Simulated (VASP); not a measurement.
A run of VASP 6.6.1:

Contents of INCAR:

```
  ALGO = Normal
  EDIFF = 1E-6
  ENCUT = 520
  GGA = PE
  GGA_COMPAT = F
  ISIF = 2
  ISMEAR = -1
  LASPH = T
  LCHARG = F
  LREAL = Auto
  LWAVE = F
  NBANDS = 86
  NELECT = 126.0
  NELM = 120
  PREC = Accurate
  SIGMA = 0.01
```

The input KPOINTS:

```
Automatic mesh
0
Gamma
  1 1 1
  0.25 0.25 0.25
```

Contents of POSCAR:

```
BeB15P16
1.0
   -4.5480984036      4.5480984036     -4.5480984036
    4.5480984036      4.5480984036      4.5480984036
    4.5480984036     -4.5480984036     -4.5480984036
B Be P
15 1 16
Direct
   -0.0019037341     -0.0052074153     -0.0020536849
   -0.0024428735      0.2478483041      0.7513943798
   -0.0026960945      0.5005773089      0.5027416638
   -0.0030957227      0.7525934143      0.2500870786
    0.2502177853      0.0016515827      0.7513679711
    0.2502509175      0.2478769082      0.5028306240
    0.2502652225      0.7531982251      0.0042927661
    0.5035911384      0.0060190995      0.5034770606
    0.5025136945      0.2470566211      0.2501241770
    0.5028924611      0.5005079219      0.0040353426
    0.5032070236      0.7535128037      0.7556406617
    0.7492671702     -0.0006287786      0.2502292292
    0.7448787012      0.2485362493     -0.0019267217
    0.7512486671      0.5004107686      0.7512739446
    0.7555962919      0.7538949962      0.5033662970
    0.2501643057      0.5003109015      0.2728962309
    0.0024409975     -0.0003321590      0.7509919111
   -0.0002171711      0.2501546731      0.4952236008
   -0.0154157314      0.5007069925      0.2441697911
   -0.0029658038      0.7481600505     -0.0012904278
    0.2502012627     -0.0018457548      0.5001381547
    0.2502895984      0.2345670317      0.2438225179
    0.2502167626      0.5006065736     -0.0253565910
    0.2502186469      0.7508780188      0.7456019772
    0.5034301094      0.0013816057      0.2518852678
    0.4980002719      0.2474447041     -0.0012568712
    0.5006489237      0.5005703092      0.7456568622
    0.5158745820      0.7663149299      0.5098237630
    0.7527188963      0.0030648698      0.0027188555
    0.7494043698      0.2527253323      0.7510441107
    0.7476920606      0.5005782047      0.5001910569
    0.7510787655      0.7535801762      0.2518605816
```

Potentials or basis: VASP PAW PBE potentials, release 64 (B, Be, P).

The run is started by

```console
$ cat potpaw_PBE.64/B/POTCAR potpaw_PBE.64/Be/POTCAR potpaw_PBE.64/P/POTCAR > POTCAR
$ mpirun -np 1 vasp_std > vasp.out
```

Hardware: 1 thread of Intel(R) Xeon(R) Processor (Emerald Rapids), with other jobs on the host.

Q: Estimate the wall time of this run.

A: It took 65 s on 1 thread of Intel(R) Xeon(R) Processor (Emerald Rapids), with other jobs on the host, peak memory 0.46 GiB. Counts: scf iterations 14, k points 1.
